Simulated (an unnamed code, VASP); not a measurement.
# One calculation of GaSb, two programs

```
Ga Sb
1.0
    -1.58172    2.76343    2.73880
     1.58172   -2.76343    2.73880
     1.58172    2.76343   -2.73880
Ga Sb
1 1
Direct
  0.00000 0.00000 0.00000
  0.50000 0.50000 0.00000
```

Change from the starting cell: strain +e along x and -e along y -0.0400, strain +e along z and -e/2 along x and y -0.0500.

Alike in both runs: task single point; functional PBE; k mesh 16 × 16 × 16; occupations gaussian, width 0.15 eV; no spin polarisation.

```csv
,VASP,unnamed code
version,VASP 6.6.1,unnamed code
potentials or method,"VASP PAW PBE potentials, release 64 (Ga_d, Sb)","scalar-relativistic, plane waves, PAW"
plane-wave cutoff (eV),520,420
valence electrons in the cell,18,28
```

```tsv
	VASP	unnamed code	unnamed code less VASP
gap on the k mesh at the Fermi level (eV)	none	none	-
pressure (GPa)	1.1	1.1	+0.01
traceless stress, the component that is largest in VASP (GPa)	6.36	6.28	-0.078
```

A gap of «none» marks a metal or a gap that the smearing closes. VASP's potentials hold 18 valence electrons a cell and the unnamed code's 28, so a difference there can come from the potentials and not from the codes.

Neither program's run includes spin-orbit coupling.

Run times:

- unnamed code: 11 s of wall time on 2 threads of an Intel Xeon Platinum 8488C (Sapphire Rapids), started by `dft run input.yaml --threads 2 --pin off --max-ram 4096MiB --backend cpu --events-out ev --progress --plain --runs-dir out`.

Each time is that of a single run on a shared host, so it is rough. A time includes anything else that the run computed. The unnamed code was a development build.
